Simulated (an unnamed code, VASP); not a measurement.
**NaH: VASP beside the unnamed code**

```
CELL_PARAMETERS angstrom
0.00000 2.34484 2.34484
2.34484 0.00000 2.34484
2.34484 2.34484 0.00000
ATOMIC_POSITIONS crystal
Na 0.00000 0.00000 0.00000
H 0.50000 0.50000 0.50000
```

Alike in both runs: functional LDA; k mesh 8 × 8 × 8; occupations gaussian, width 0.02 eV; no spin polarisation.

The unnamed code relaxed the structure, and its values are those at the end. VASP's run is a single point on that final structure, the one shown.

|  | VASP | unnamed code |
| --- | --- | --- |
| version | VASP 6.6.1 | unnamed code |
| potentials or method | VASP PAW LDA potentials, release 64 (Na_pv, H), cutoff 500 eV | scalar-relativistic, plane waves, PAW |
| valence electrons in the cell | 8 | 10 |

```tsv
	VASP	unnamed code	unnamed code less VASP
gap on the k mesh at the Fermi level (eV)	3.55	3.55	+0.002
least direct gap on the mesh (eV)	4.50	4.51	+0.005
pressure (GPa)	-0.1	0.0	+0.09
```

LDA's correlation is that of Perdew and Zunger in VASP and of Perdew and Wang (1992) in the unnamed code. VASP's potentials hold 8 valence electrons a cell and the unnamed code's 10, so a difference there can come from the potentials and not from the codes.

Run times:

- unnamed code: 1.4 s of wall time on 2 threads of an Arm Neoverse V1, started by `dft run input.yaml --threads 2 --pin off --max-ram 5120MiB --backend cpu --events-out ev --progress --plain --runs-dir out`.

Each time is that of a single run on a shared host, so it is rough. The unnamed code's time covers its whole relaxation, of 4 steps. The unnamed code was a development build. These times show the scale of the cost.
